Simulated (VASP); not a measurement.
**HCl: single point with PBEsol**

The system is HCl.

```
CELL_PARAMETERS angstrom
0.00000 2.22805 2.22805
2.22805 0.00000 2.22805
2.22805 2.22805 0.00000
ATOMIC_POSITIONS crystal
H 0.00000 0.00000 0.00000
Cl 0.50000 0.50000 0.50000
```

- Program: VASP 6.6.1
- Task: single point
- Functional: PBEsol
- Potentials or basis: VASP PAW PBE potentials, release 64 (H, Cl)
- Cutoff: 500 eV
- k mesh: 6 × 6 × 6
- Occupations: gaussian, width 0.1 eV
- Spin: no spin polarisation
- Dipole correction: no
- Further INCAR settings: ALGO = Normal; EDIFF = 1e-06; NBANDS = 11

- Pressure: -0.1 GPa
- Band gap on the k mesh: zero (bands 4 and 5 overlap by 1.48 eV)

Levels at points of the mesh, in eV from the Fermi level:
```csv
k point,band 2,band 3,band 4,band 5,band 6,band 7
"(0.00, 0.00, 0.00)",0.03,0.03,0.03,0.87,12.57,12.57
"(0.50, 0.00, 0.00)",-7.01,-0.51,-0.51,4.39,7.98,10.91
"(0.50, 0.50, 0.00)",-4.98,-1.93,-1.93,-1.45,7.79,17.55
```

It took 3.9 s on 1 thread of Intel(R) Xeon(R) Processor (Emerald Rapids) (shared host), peak memory 0.13 GiB.

Caveat: the k points lie up to 0.41 Å⁻¹ apart, too coarse for converged energies and pressures of a metal; the PAW data sets were made with another functional, which shifts forces and pressure a little.
